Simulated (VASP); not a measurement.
Runs of VASP 6.6.1 on BP. The structure is that of space group F-43m (No. 216), or close to it. The cells are those of the table. 

```csv
cell,gap on the mesh (eV),pressure (GPa),largest force (eV/Å)
"a = 3.052, b = 3.199, c = 4.565 Å, 4 atoms",0.57,(a),-
"a = 3.292, b = 3.195, c = 4.488 Å, 4 atoms",0.75,-3.4,-
"a = 3.100, b = 3.220, c = 4.554 Å, 4 atoms",(c),3.0,(b)
"a = 3.244, b = 3.184, c = 4.503 Å, 4 atoms",0.96,-1.1,0.14
```

Alike in all rows: task single point; level PBEsol; potentials or basis VASP PAW PBE potentials, release 64 (B, P); no spin polarisation; k mesh 8 × 8 × 6; cutoff (eV) 520; smearing gaussian 0.02 eV.

Q: Fill in the values left out.

A: (a) 6.6; (b) 0.19; (c) 0.86.

Caveats: the PAW data sets were made with another functional, which shifts forces and pressure a little.

A k mesh can miss the band edges.

Cost: 4 timed runs behind this (PBEsol single point; inputs of 4 atoms) needed 17 to 27 s of wall time each, on one MPI rank of AMD EPYC 9R45 (Zen 5) or Intel Xeon 6975P-C (Granite Rapids). The hosts were shared with other jobs, which can slow a run.
